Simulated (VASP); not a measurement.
# BiAu (P1) in VASP: single point with PBEsol

Aim: the single point of BiAu with PBEsol.

Program: VASP 6.6.1. These are calculated values, not measurements. Logs are shortened: lines on timing, memory, paths and dates and some standing lists are left out, and cuts for length are marked.

### Step 1. The cell of the first run

The typed cell holds 2 atoms: a = 3.068 Å, b = 3.068 Å, c = 5.593 Å, α = 91.16°, β = 91.16°, γ = 89.90°.

### Step 2. Single point, PBEsol (atoms moved at random)

INCAR reads:

```
  ALGO = Fast
  EDIFF = 1E-6
  ENCUT = 520
  GGA = PS
  ISIF = 2
  ISMEAR = 0
  LASPH = T
  LCHARG = F
  LREAL = F
  LWAVE = F
  NBANDS = 20
  NELM = 100
  PREC = Accurate
  SIGMA = 0.15
```

KPOINTS reads:

```
k-points
0
Gamma
  12 12 6
```

POSCAR reads:

```
BiAu
1.0
    2.1712818375     -2.1673933589      0.0003030553
    2.1712818375      2.1673933589      0.0003030553
   -0.1610321454      0.0000000000      5.5906418508
Bi Au
1 1
Direct
    0.0171350509     -0.0468183995      0.5074463814
   -0.0171350509      0.0468183995     -0.0074463814
```

Potentials or basis: VASP PAW PBE potentials, release 64 (Bi_d, Au).

The run is started by

```bash
> cat potpaw_PBE.64/Bi_d/POTCAR potpaw_PBE.64/Au/POTCAR > POTCAR
> mpirun -np 1 vasp_std > vasp.out
```

OUTCAR:

```text
EDIFF = 1E-6
   ENCUT = 520
   GGA = PS
   ISIF = 2
   ISMEAR = 0
   LASPH = T
   LREAL = F
   NELM = 100
   PREC = Accurate

 ion  position               nearest neighbor table
   1  0.017  0.953  0.507-   2 2.73   2 2.90
   2  0.983  0.047  0.993-   1 2.73   1 2.90

  LATTYP: Found a base centered monoclinic cell.
 ALAT       =     4.3425637173
 B/A-ratio  =     0.9982091225
 C/A-ratio  =     1.2879397768
 COS(beta)  =    -0.0286524162

  Lattice vectors:

 A1 = (   2.1712818375,  -2.1673933589,   0.0003030553)
 A2 = (   2.1712818375,   2.1673933589,   0.0003030553)
 A3 = (  -0.1610321454,   0.0000000000,   5.5906418508)

Analysis of symmetry for initial positions (statically):
=====================================================================
 Subroutine PRICEL returns:
 Original cell was already a primitive cell.

 Routine SETGRP: Setting up the symmetry group for a
 base centered monoclinic supercell.

 Subroutine GETGRP returns: Found  1 space group operations
 (whereof  1 operations were pure point group operations)
 out of a pool of  4 trial point group operations.

The static configuration has the point symmetry C_1 .

Analysis of symmetry for dynamics (positions and initial velocities):
=====================================================================
 Subroutine PRICEL returns:
 Original cell was already a primitive cell.

 Routine SETGRP: Setting up the symmetry group for a
 base centered monoclinic supercell.

 Subroutine GETGRP returns: Found  1 space group operations
 (whereof  1 operations were pure point group operations)
 out of a pool of  4 trial point group operations.

The dynamic configuration has the point symmetry C_1 .

 Subroutine INISYM returns: Found  1 space group operations
 (whereof  1 operations are pure point group operations),
 and found     1 'primitive' translations

----------------------------------------------------------------------------------------

                                     Primitive cell

  volume of cell :      52.6196

  direct lattice vectors                    reciprocal lattice vectors
     2.171281838 -2.167393359  0.000303055     0.230277793 -0.230691858  0.006632893
     2.171281838  2.167393359  0.000303055     0.230277793  0.230691858  0.006632893
    -0.161032145  0.000000000  5.590641851    -0.000024966  0.000000000  0.178869619

  length of vectors
     3.067907900  3.067907900  5.592960545     0.326022377  0.326022377  0.178869621

  position of ions in fractional coordinates (direct lattice)
     0.017135051  0.953181601  0.507446381
     0.982864949  0.046818399  0.992553619

  ion indices of the primitive-cell ions
   primitive index   ion index
                 1           1
                 2           2

----------------------------------------------------------------------------------------

 KPOINTS: k-points

Automatic generation of k-mesh.
 Grid dimensions read from file:
 generate k-points for:   12   12    6

 Generating k-lattice:

  Cartesian coordinates                     Fractional coordinates (reciprocal lattice)
     0.019189816 -0.019224321  0.000552741     0.083333333 -0.000000000  0.000000000
     0.019189816  0.019224321  0.000552741    -0.000000000  0.083333333  0.000000000
    -0.000004161  0.000000000  0.029811603     0.000000000  0.000000000  0.166666667

  Length of vectors
     0.027168531  0.027168531  0.029811604

  Shift w.r.t. Gamma in fractional coordinates (k-lattice)
     0.000000000  0.000000000  0.000000000

 Subroutine IBZKPT returns following result:
 ===========================================

 Found    436 irreducible k-points:

 Following reciprocal coordinates:
            Coordinates               Weight
  0.000000  0.000000  0.000000      1.000000
  0.083333  0.000000 -0.000000      2.000000
 -0.000000 -0.083333  0.000000      2.000000
  0.166667  0.000000  0.000000      2.000000
 -0.000000 -0.166667 -0.000000      2.000000
  0.250000 -0.000000  0.000000      2.000000
[... 16 lines left out ...]
  0.500000  0.083333  0.000000      2.000000
 -0.083333  0.500000  0.000000      2.000000
 [... further k-points ...]
   k-points           NKPTS =    436   k-points in BZ     NKDIM =    436   number of bands    NBANDS=     20
   number of dos      NEDOS =    301   number of ions     NIONS =      2
   total plane-waves  NPLWV =  24192
   dimension x,y,z NGX =    24 NGY =   24 NGZ =   42
   dimension x,y,z NGXF=    48 NGYF=   48 NGZF=   84
   ions per type =               1   1
   NGX,Y,Z   is equivalent  to a cutoff of  13.01, 13.01, 12.48 a.u.
   NGXF,Y,Z  is equivalent  to a cutoff of  26.01, 26.01, 24.97 a.u.
 SYSTEM =  unknown system
   PREC   = accura    normal or accurate (medium, high low for compatibility)
   ISTART =      0    job   : 0-new  1-cont  2-samecut
   ICHARG =      2    charge: 1-file 2-atom 10-const
   ISPIN  =      1    spin polarized calculation?
   LNONCOLLINEAR =      F non collinear calculations
   LSORBIT =      F    spin-orbit coupling
   LASPH  =      T    aspherical Exc in radial PAW
   ENCUT  =  520.0 eV  38.22 Ry    6.18 a.u.   5.70  5.70 10.40*2*pi/ulx,y,z
   NELM   =    100;   NELMIN=  2; NELMDL= -5     # of ELM steps
   EDIFF  = 0.1E-05   stopping-criterion for ELM
   LREAL  =      F    real-space projection
[... 7 lines left out ...]
   TEBEG  =    0.0;   TEEND  =   0.0 temperature during run
   PSTRESS=    0.0 pullay stress
   NELECT =      26.0000    total number of electrons
   NUPDOWN=      -1.0000    fix difference up-down
   EMIN   =  10.00;   EMAX   =-10.00  energy-range for DOS
   EFERMI =   0.00;   METHOD = LEGACY
   ISMEAR =     0;   SIGMA  =   0.15  broadening in eV -4-tet -1-fermi 0-gaus
   EFERMI_NEDOS =   21; number of points for ismear=-14 and -15
   IALGO  =     68    algorithm
   IMIX   =      4    mixing-type and parameters
     AMIX     =   0.40;   BMIX     =  1.00
     AMIX_MAG =   1.60;   BMIX_MAG =  1.00
  volume/ion in A,a.u.               =      26.31       177.55
  Fermi-wavevector in a.u.,A,eV,Ry     =   1.294246  2.445770 22.790748  1.675073
  Thomas-Fermi vector in A             =   2.425841
   LORBIT       =      0    0 simple, 1 ext, 2 COOP (PROOUT), +10 PAW based schemes
   GGA     = PS    functional components
   LHFCALC =     F    Hartree Fock is set to
   AEXX    =    0.0000 exact exchange contribution
   IVDW    =     0    specifies the selected vdW correction
   LEPSILON=     F    determine dielectric tensor
   LRPA    =     F    only Hartree local field effects (RPA)
 non-spin polarized calculation
 RMM-DIIS sequential band-by-band and
 Gauss-broadening in eV      SIGMA  =   0.15
  energy-cutoff  :      520.00
  volume of cell :       52.62
 maximum number of plane-waves:      1432
   NGX = 11   NGY = 11   NGZ = 21

 number of electron      25.9999998 magnetization

 Free energy of the ion-electron system (eV)
  ---------------------------------------------------
  ext. energy  EPLUGINS =         0.00000000
  ---------------------------------------------------
  free energy    TOTEN  =        -7.66257218 eV

  energy without entropy =       -7.65184125  energy(sigma->0) =       -7.65720671

 E-fermi :   6.7762     XC(G=0): -10.7478

 val. band max:        6.7743583120   @ k =   0.2500   0.1667   0.3333
 cond. band min:       6.7797641553   @ k =  -0.3333  -0.4167  -0.1667
 fundamental gap:      0.0054058433
 Fermi energy:         6.7762445949

 k-point     1 :       0.0000    0.0000    0.0000
  band No.  band energies     occupation
      1     -16.2871      2.00000
      2     -16.0523      2.00000
      3     -15.7748      2.00000
      4     -15.7726      2.00000
      5     -15.7299      2.00000
      6      -6.5422      2.00000
[... 12 lines left out ...]
     19      18.7971      0.00000
     20      19.3803      0.00000

 k-point     2 :       0.0833    0.0000   -0.0000
  band No.  band energies     occupation
      1     -16.2655      2.00000
      2     -16.0410      2.00000
      3     -15.7845      2.00000
      4     -15.7737      2.00000
      5     -15.7397      2.00000
      6      -6.4387      2.00000
[... 12 lines left out ...]
     19      18.2537      0.00000
     20      18.9413      0.00000

 k-point     3 :      -0.0000   -0.0833    0.0000
  band No.  band energies     occupation
      1     -16.2652      2.00000
      2     -16.0412      2.00000
      3     -15.7865      2.00000
      4     -15.7717      2.00000
      5     -15.7397      2.00000
      6      -6.4384      2.00000
[... 12 lines left out ...]
     19      18.3992      0.00000
     20      19.1082      0.00000

 k-point     4 :       0.1667    0.0000    0.0000
  band No.  band energies     occupation
      1     -16.2160      2.00000
      2     -16.0005      2.00000
      3     -15.8165      2.00000
      4     -15.7715      2.00000
      5     -15.7661      2.00000
      6      -6.1312      2.00000
[... 12 lines left out ...]
     19      17.9617      0.00000
     20      19.6345      0.00000

 k-point     5 :      -0.0000   -0.1667   -0.0000
  band No.  band energies     occupation
      1     -16.2149      2.00000
      2     -16.0014      2.00000
      3     -15.8186      2.00000
      4     -15.7692      2.00000
      5     -15.7664      2.00000
      6      -6.1298      2.00000
[... 12 lines left out ...]
     19      18.0347      0.00000
     20      19.4024      0.00000
[... 353 lines left out ...]
      6      -4.2826      2.00000
[... 12 lines left out ...]
     19      20.0718      0.00000
     20      20.7163      0.00000

 k-point    22 :      -0.0833   -0.4167    0.0000
  band No.  band energies     occupation
      1     -16.0984      2.00000
      2     -15.9348      2.00000
      3     -15.8784      2.00000
      4     -15.7705      2.00000
      5     -15.7468      2.00000
      6      -4.2699      2.00000
[... 12 lines left out ...]
     19      20.0421      0.00000
     20      20.9151      0.00000

 k-point    23 :       0.5000    0.0833    0.0000
  band No.  band energies     occupation
      1     -16.0969      2.00000
      2     -15.9437      2.00000
      3     -15.8882      2.00000
      4     -15.7715      2.00000
      5     -15.7159      2.00000
      6      -3.9962      2.00000
[... 12 lines left out ...]
     19      20.4493      0.00000
     20      21.0336      0.00000

 k-point    24 :      -0.0833    0.5000    0.0000
  band No.  band energies     occupation
      1     -16.0946      2.00000
      2     -15.9461      2.00000
      3     -15.8882      2.00000
      4     -15.7695      2.00000
      5     -15.7174      2.00000
      6      -3.9799      2.00000
[... 12 lines left out ...]
     19      20.4004      0.00000
     20      21.1296      0.00000

 [... further k-points ...]

------------------------ aborting loop because EDIFF is reached ----------------------------------------

  FORCE on cell =-STRESS in cart. coord.  units (eV):
  Direction    XX          YY          ZZ          XY          YZ          ZX
  --------------------------------------------------------------------------------------
  -------------------------------------------------------------------------------------
  Total        0.0562479      0.0604985     -0.0060444      0.0010583      0.1248310      0.0532459
  in kB        1.7126532      1.8420758     -0.1840405      0.0322236      3.8008930      1.6212473
  external PRESSURE =       1.1235628 kB  Pullay stress =       0.0000000 kB

 VOLUME and BASIS-vectors are now :
 -----------------------------------------------------------------------------
  energy-cutoff  :      520.00
  volume of cell :       52.62
      direct lattice vectors                 reciprocal lattice vectors
     2.171281838 -2.167393359  0.000303055     0.230277793 -0.230691858  0.006632893
     2.171281838  2.167393359  0.000303055     0.230277793  0.230691858  0.006632893
    -0.161032145  0.000000000  5.590641851    -0.000024966  0.000000000  0.178869619

 POSITION                                       TOTAL-FORCE (eV/Angst)
 -----------------------------------------------------------------------------------
      2.02512      2.02878      2.83725        -0.014122     -0.056176     -0.530030
      2.07590     -2.02878      5.54932         0.014122      0.056176      0.530030
 -----------------------------------------------------------------------------------
    total drift:                               -0.000227      0.000215      0.000617

  FREE ENERGIE OF THE ION-ELECTRON SYSTEM (eV)
  ---------------------------------------------------
  free  energy   TOTEN  =        -7.6625721756 eV

  energy  without entropy=       -7.6518412462  energy(sigma->0) =       -7.65720671
```

Wall time 3.6 min (1 thread of AMD EPYC 9R45 (Zen 5), shared host); peak memory 0.5 GiB.

What came out:

```
Free energy            : -7.6626 eV
Pressure               : 0.1 GPa
Largest force          : 0.533 eV/Å
Band gap on the k mesh : zero (bands 13 and 14 overlap by 4.96 eV)
```

Forces on the atoms (eV/Å):
```
Bi  -0.014 -0.056 -0.530
Au   0.014  0.056  0.530
```

Stress tensor (GPa, compression positive):
```
 0.17  0.00  0.16
 0.00  0.18  0.38
 0.16  0.38 -0.02
```

Caveat: the cell differs from its parent crystal (atoms moved at random); the PAW data sets were made with another functional, which shifts forces and pressure a little; spin-orbit coupling is left out, which moves the levels of the heavy elements.
